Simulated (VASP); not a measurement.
# InGaN2 (P3m1) in VASP: notebook, part 2 of 2

VASP 6.6.1. Earlier steps stand in the parts before.

## 3. G0W0 quasiparticle levels, LDA

Contents of POSCAR:

```
InGaN2
1.0
    3.3593858839      0.0000000000      0.0000000000
   -1.6796929419      2.9093135165      0.0000000000
    0.0000000000      0.0000000000      5.5048038406
Ga In N
1 1 2
Direct
    0.3333333333      0.6666666667      0.0024208227
    0.6666666667      0.3333333333      0.5002698725
    0.3333333333      0.6666666667      0.3516954193
    0.6666666667      0.3333333333      0.8956138856
```

Contents of INCAR.step1:

```
SYSTEM = InGaN2
PREC = Accurate
ENCUT = 500
EDIFF = 1E-8
ISMEAR = 0
SIGMA = 0.01
LREAL = .FALSE.
LASPH = .TRUE.
NELM = 60
ALGO = Normal
LWAVE = .TRUE.
LCHARG = .FALSE.
```

Contents of INCAR.step2:

```
SYSTEM = InGaN2
PREC = Accurate
ENCUT = 500
EDIFF = 1E-8
ISMEAR = 0
SIGMA = 0.01
LREAL = .FALSE.
LASPH = .TRUE.
NELM = 1
ALGO = Exact
LWAVE = .TRUE.
LCHARG = .FALSE.
NBANDS = 220
LOPTICS = .TRUE.
ISTART = 1
```

Contents of INCAR.step3:

```
SYSTEM = InGaN2
PREC = Accurate
ENCUT = 500
EDIFF = 1E-8
ISMEAR = 0
SIGMA = 0.01
LREAL = .FALSE.
LASPH = .TRUE.
ALGO = EVGW0
LWAVE = .FALSE.
LCHARG = .FALSE.
NELMGW = 1
NBANDS = 220
ENCUTGW = 140.0
NOMEGA = 96
PRECFOCK = Fast
ISTART = 1
NBANDSGW = 26
OMEGAMAX = 20
```

Contents of KPOINTS:

```
regular mesh
0
G
  6 6 2
  0 0 0
```

Potentials or basis: VASP PAW LDA potentials, release 64 (Ga_d_GW, In_d_GW, N_GW).

The run is started by

```console
$ cat potpaw_LDA.64/Ga_d_GW/POTCAR potpaw_LDA.64/In_d_GW/POTCAR potpaw_LDA.64/N_GW/POTCAR > POTCAR
$ cp INCAR.step1 INCAR
$ mpirun -np 1 vasp_std > vasp.out
$ cp INCAR.step2 INCAR
$ mpirun -np 1 vasp_std > vasp.out
$ cp INCAR.step3 INCAR
$ mpirun -np 1 vasp_std > vasp.out
```

OUTCAR:

```text
SYSTEM = InGaN2
   PREC = Accurate
   ENCUT = 500
   EDIFF = 1E-8
   ISMEAR = 0
   LREAL = .FALSE.
   LASPH = .TRUE.
   NELMGW = 1
   ENCUTGW = 140.0
   PRECFOCK = Fast
   ISTART = 1

 ion  position               nearest neighbor table
   1  0.333  0.667  0.002-   3 1.92   4 2.03   4 2.03   4 2.03
   2  0.667  0.333  0.500-   3 2.10   3 2.10   3 2.10   4 2.18
   3  0.333  0.667  0.352-   1 1.92   2 2.10   2 2.10   2 2.10
   4  0.667  0.333  0.896-   1 2.03   1 2.03   1 2.03   2 2.18

  LATTYP: Found a hexagonal cell.
 ALAT       =     3.3593858839
 C/A-ratio  =     1.6386339738

  Lattice vectors:

 A1 = (   3.3593858839,   0.0000000000,   0.0000000000)
 A2 = (  -1.6796929419,   2.9093135165,   0.0000000000)
 A3 = (   0.0000000000,   0.0000000000,   5.5048038406)

Analysis of symmetry for initial positions (statically):
=====================================================================
 Subroutine PRICEL returns:
 Original cell was already a primitive cell.

 Routine SETGRP: Setting up the symmetry group for a
 hexagonal supercell.

 Subroutine GETGRP returns: Found  6 space group operations
 (whereof  6 operations were pure point group operations)
 out of a pool of 24 trial point group operations.

The static configuration has the point symmetry C_3v.

Analysis of symmetry for dynamics (positions and initial velocities):
=====================================================================
 Subroutine PRICEL returns:
 Original cell was already a primitive cell.

 Routine SETGRP: Setting up the symmetry group for a
 hexagonal supercell.

 Subroutine GETGRP returns: Found  6 space group operations
 (whereof  6 operations were pure point group operations)
 out of a pool of 24 trial point group operations.

The dynamic configuration has the point symmetry C_3v.

 Subroutine INISYM returns: Found  6 space group operations
[... 79 lines left out ...]
   NGXF,Y,Z  is equivalent  to a cutoff of  23.75, 23.75, 24.16 a.u.
 SYSTEM =  InGaN2
   PREC   = accura    normal or accurate (medium, high low for compatibility)
   ISTART =      1    job   : 0-new  1-cont  2-samecut
   ICHARG =      0    charge: 1-file 2-atom 10-const
   ISPIN  =      1    spin polarized calculation?
   LNONCOLLINEAR =      F non collinear calculations
   LSORBIT =      F    spin-orbit coupling
   LASPH  =      T    aspherical Exc in radial PAW
   ENCUT  =  500.0 eV  36.75 Ry    6.06 a.u.   6.12  6.12 10.04*2*pi/ulx,y,z
   NELM   =     60;   NELMIN=  2; NELMDL=  0     # of ELM steps
   EDIFF  = 0.1E-07   stopping-criterion for ELM
   LREAL  =      F    real-space projection
   EDIFFG = 0.1E-06   stopping-criterion for IOM
   NSW    =      0    number of steps for IOM
   IBRION =     -1    ionic relax: 0-MD 1-quasi-New 2-CG
   NFREE  =      0    steps in history (QN), initial steepest desc. (CG)
   ISIF   =      0    stress and relaxation
   ISYM   =      3    0-nonsym 1-usesym 2-fastsym
   POTIM  = 0.5000    time-step for ionic-motion
   TEBEG  =    0.0;   TEEND  =   0.0 temperature during run
   PSTRESS=    0.0 pullay stress
   NELECT =      36.0000    total number of electrons
   NUPDOWN=      -1.0000    fix difference up-down
   EMIN   =  10.00;   EMAX   =-10.00  energy-range for DOS
   EFERMI =   0.00;   METHOD = LEGACY
   ISMEAR =     0;   SIGMA  =   0.01  broadening in eV -4-tet -1-fermi 0-gaus
   EFERMI_NEDOS =   21; number of points for ismear=-14 and -15
   IALGO  =     38    algorithm
   IMIX   =      4    mixing-type and parameters
     AMIX     =   0.40;   BMIX     =  1.00
     AMIX_MAG =   1.60;   BMIX_MAG =  1.00
  volume/ion in A,a.u.               =      13.45        90.77
  Fermi-wavevector in a.u.,A,eV,Ry     =   1.431896  2.705892 27.896394  2.050327
  Thomas-Fermi vector in A             =   2.551583
   LORBIT       =      0    0 simple, 1 ext, 2 COOP (PROOUT), +10 PAW based schemes
   GGA     = CA    functional components
   LHFCALC =     T    Hartree Fock is set to
   PRECFOCK=fast      Normal, Fast or Accurate (Low or Medium for compatibility)
   ENCUT4O =  -1.0   cutoff for four orbital integrals eV
   NKREDX  =     1    reduce k-point grid by
   NKREDY  =     1    reduce k-point grid by
   NKREDZ  =     1    reduce k-point grid by
   AEXX    =    1.0000 exact exchange contribution
   HFSCREEN=    0.0000 screening length (either q_TF or 0.3 A-1)
   HFSCREENC=   0.0000 screening length for correlation (either q_TF or 0.3 A-1)
   ENCUTFOCK=  -1.0 apply spherical cutoff to Coloumb kernel
   IVDW    =     0    specifies the selected vdW correction
   LEPSILON=     F    determine dielectric tensor
   LRPA    =     F    only Hartree local field effects (RPA)
   LRPAFORCE           =     F    calculate RPA forces
   ENCUTGW             = 140.0    cutoff for response function in eV
   ENCUTGWSOFT         = 112.0    soft cutoff for Coulomb kernel in GW response function in eV
   ENCUTLF             =  -1.0    cutoff for local field effects
   NELMGW              =     1    number of iterations in solving QP/BSE equation
   NELMHF              =     1    number of iterations in the inner HF iteration
   NKREDLFX            =     1    NKREDLFY  =   1   NKREDLFZ  =   1
 non-spin polarized calculation
 Gauss-broadening in eV      SIGMA  =   0.01
  energy-cutoff  :      500.00
  volume of cell :       53.80
 maximum number of plane-waves:      1398
  NGX = 14; NGY = 14; NGZ = 24
   NGX = 13   NGY = 13   NGZ = 21
 maximum number of plane-waves:       214
 NGX is ok and might be reduce to    14

 QP shifts <psi_nk| G(iteration)W_0 |psi_nk>: iteration 1
 for sc-GW calculations column KS-energies equals QP-energies in previous step
 and V_xc(KS)=  KS-energies - (<T + V_ion + V_H > + <T+V_H+V_ion>^1  + <V_x>^1)

 k-point   1 :       0.0000    0.0000    0.0000
  band No.  KS-energies  QP-energies   sigma(KS)   V_xc(KS)     V^pw_x(r,r')   Z            occupation Imag(sigma)

      1     -10.4438     -11.0415     -15.9006     -14.9213     -24.3256       0.6103       2.0000       1.0271
      2     -10.1801     -11.5797     -19.7940     -17.6016     -28.1840       0.6383       2.0000       0.6069
      3      -9.0473     -11.4943     -25.3452     -21.7219     -34.8467       0.6754       2.0000       0.2055
      4      -9.0473     -11.4943     -25.3452     -21.7219     -34.8467       0.6754       2.0000       0.2055
      5      -8.9438     -11.2114     -22.5996     -19.2874     -30.3890       0.6846       2.0000       0.2616
      6      -8.8864     -11.3770     -25.3432     -21.6744     -34.6517       0.6789       2.0000       0.1613
[... 408 lines left out ...]
     25      16.3726      16.8967      -9.7246     -10.4372      -4.3149       0.7355       0.0000      -0.2045
     26      16.8985      17.6822     -11.5442     -12.6540      -5.1549       0.7062       0.0000      -0.3441
```

OUTCAR.step2:

```text
SYSTEM = InGaN2
   PREC = Accurate
   ENCUT = 500
   EDIFF = 1E-8
   ISMEAR = 0
[... 1013 lines left out ...]
     0.00000    69.43243    69.43243    25.56716     0.00000    -0.00000     0.00000
     1.72764     2.96466     2.96466     5.39393     0.00000    -0.00000     0.00000
     3.45528     6.95512     6.95512     5.14758     0.00000    -0.00000    -0.00000
     5.18292     8.64920     8.64920     9.38546     0.00000     0.00000    -0.00000
     6.91057     4.03899     4.03899    -2.00502     0.00000     0.00000     0.00000
     8.63821     1.92873     1.92873     1.21386     0.00000     0.00000    -0.00000
[... 92 lines left out ...]
   169.30886     0.96502     0.96502     0.96524    -0.00000     0.00000     0.00000
   171.03651     0.96586     0.96586     0.96608    -0.00000     0.00000     0.00000
```

It took 15 min on 1 thread of Intel Xeon 6975P-C (Granite Rapids), shared host; peak memory 0.82 GiB.

Results:

```yaml
Quasiparticle_gap: 0.97 eV
Least_direct_quasiparticle_gap: 0.97 eV
Band_gap_of_the_starting_levels_on_the_mesh: 0.35 eV
Least_direct_gap_of_the_starting_levels_on_the_mesh: 0.35 eV
```

Caveat: the k points lie up to 0.57 Å⁻¹ apart; bands, screening cutoff and mesh are small and nothing is extrapolated, so the quasiparticle values aren't converged; spin-orbit coupling is left out, which moves the levels of the heavy elements.
